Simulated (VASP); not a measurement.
H23C2NO10: single point with PBE+D3(BJ)

The system is H23C2NO10.

```xyz
36
Lattice="7.2874 0.0000 0.0000 0.0000 7.2874 0.0000 0.0000 0.0000 7.2874" Properties=species:S:1:pos:R:3 pbc="T T T"
O     0.6895    4.8949    5.7950
O     2.1702    0.0857    5.4853
O     0.5832    0.8030    3.4177
O     0.3848    2.4383   -0.0002
O     4.9425    0.6919    0.7361
O     1.8345    6.6785    1.2329
O     3.7371    4.2010    5.1755
O     5.3934    5.8423    6.5975
O     3.2593    2.6309    0.0966
O     4.1926    6.6032    3.6846
H     1.1039    5.7665    5.6017
H     0.2804    4.6169    4.8822
H     1.5899    0.4452    4.7474
H     3.0785   -0.0087    5.1523
H     0.7414    1.7561    3.1501
H     0.9406    0.3105    2.5932
H     0.2053    3.3022   -0.3414
H     0.7638    1.9124   -0.6916
H     5.1851   -0.1194    0.1864
H     5.5579    1.3683    0.5338
H     2.0424    6.8617    0.2585
H     2.5342    6.1004    1.5608
H     3.5402    3.4662    5.8889
H     2.8646    4.4482    4.9111
H     6.3887    5.7404    6.3328
H     4.8602    5.2817    5.9538
H     3.8086    1.8791    0.4205
H     2.2873    2.3391    0.2690
H     4.6773    7.2528    3.1153
H     4.8637    6.6049    4.4341
H     4.9691    3.3428    1.5947
H     5.0486    4.9608    2.1265
H     6.0122    4.4579    0.6879
C     5.6780    4.1648    1.6777
C     6.7422    3.8960    2.5184
N     7.5668    3.7707    3.3085
```

```
Program                : VASP 6.6.1
Task                   : single point
Functional             : PBE
Dispersion             : D3(BJ)
Potentials or basis    : VASP PAW PBE potentials, release 64 (O, H, C, N)
Cutoff                 : 520 eV
k mesh                 : 1 × 1 × 1
Occupations            : fermi-dirac, width 0.02 eV
Spin                   : no spin polarisation
Dipole correction      : no
Further INCAR settings : LREAL = Auto; ALGO = Normal; EDIFF = 1e-06; NBANDS = 72
```

```yaml
Pressure: -0.1 GPa
Largest_force: 2.683 eV/Å
Band_gap_on_the_k_mesh: 4.70 eV
Dispersion_energy_per_atom: -0.035 eV
```

Forces on the atoms (eV/Å):
```
O   -1.387 -0.131 -1.436
O   -1.008 -0.029  0.840
O    0.766  0.303 -1.551
O   -0.448 -1.157  1.909
O   -1.153 -1.487  0.720
O   -0.216  0.498 -1.342
O    1.248 -1.778  1.574
O    1.726  0.048 -1.198
O   -1.978 -0.091  0.314
O    1.841  0.891  0.619
H    0.502  0.222  0.136
H    1.075  0.155  1.357
H    0.420 -0.152 -0.229
H   -0.064  0.026 -0.535
H   -0.335 -0.798  0.522
H   -0.352  0.423  1.053
H    0.167  1.472 -0.902
H    0.347 -0.645 -1.270
H   -0.333  0.372  0.044
H    1.903  1.209 -0.446
H   -0.222 -0.217  1.297
H    0.294 -0.164  0.049
H    0.404  1.096 -0.724
H   -1.378  0.615 -0.535
H   -1.537 -0.198  0.317
H   -0.247 -0.115  0.356
H   -0.090 -0.530 -0.237
H    1.794  0.867 -0.237
H   -0.641 -0.164 -0.353
H   -0.846 -0.508 -0.549
H   -0.025 -0.444 -0.093
H    0.379  0.110 -0.127
H   -0.152  0.220 -0.193
C   -1.701  0.349 -0.610
C   -0.404  0.126  0.182
N    1.647 -0.391  1.279
```

Stress tensor (GPa, compression positive):
```
 0.00 -1.16  1.59
-1.16  0.58 -0.59
 1.59 -0.59 -0.76
```

Levels at points of the mesh, in eV from the valence-band top:
```tsv
k point	band 44	band 45	band 46	band 47	band 48	band 49	band 50	band 51	band 52	band 53
(0.00, 0.00, 0.00)	-0.54	-0.45	-0.32	-0.16	0.00	4.70	5.78	6.17	7.36	7.50
```

Run time: 100 s on 1 thread of Intel Xeon 8481C (shared host), peak memory 0.37 GiB.

Caveat: the k points lie up to 0.86 Å⁻¹ apart.
